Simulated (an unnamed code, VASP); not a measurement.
WS2: VASP beside the unnamed code

```
CELL_PARAMETERS angstrom
3.11473 0.00000 0.00000
-1.55736 2.69743 0.00000
0.00000 0.00000 11.77225
ATOMIC_POSITIONS crystal
W 0.23702 0.66667 0.25000
W 0.66667 0.33333 0.75000
S 0.33333 0.66667 0.61645
S 0.66667 0.33333 0.11645
S 0.33333 0.66667 0.88355
S 0.66667 0.33333 0.38355
```

Alike in both runs: task single point; functional PBEsol; dispersion D3(BJ); k mesh 12 × 12 × 4; occupations gaussian, width 0.05 eV; no spin polarisation.

|  | VASP | unnamed code |
| --- | --- | --- |
| version | VASP 6.6.1 | unnamed code |
| potentials or method | VASP PAW PBE potentials, release 64 (W_sv, S) | scalar-relativistic, plane waves, PAW |
| plane-wave cutoff (eV) | 520 | 420 |
| valence electrons in the cell | 52 | 52 |

```tsv
	VASP	unnamed code	unnamed code less VASP
gap on the k mesh at the Fermi level (eV)	0.71	0.69	-0.015
least direct gap on the mesh (eV)	0.71	0.70	-0.015
pressure (GPa)	3.6	3.5	-0.15
traceless stress, the component that is largest in VASP (GPa)	4.13	4.11	-0.012
rms of the force components (eV/Å)	1.863	1.860	-0.0029
```

VASP's potentials were made for PBE, not for PBEsol. Atom by atom the forces differ by 0.009 eV/Å (rms over components).

Neither program's run includes spin-orbit coupling.

Cost of the runs:

- unnamed code: 48 s of wall time on 1 thread of an Intel Xeon Platinum 8259CL (Skylake/Cascade Lake), started by `dft run input.yaml --threads 1 --pin off --max-ram 2560MiB --backend cpu --events-out ev --progress --plain --runs-dir out`.

Each run was timed once on a host shared with other jobs, which can slow it. A run may also have computed things that aren't shown. The unnamed code was a development build. These times show the scale of the cost.
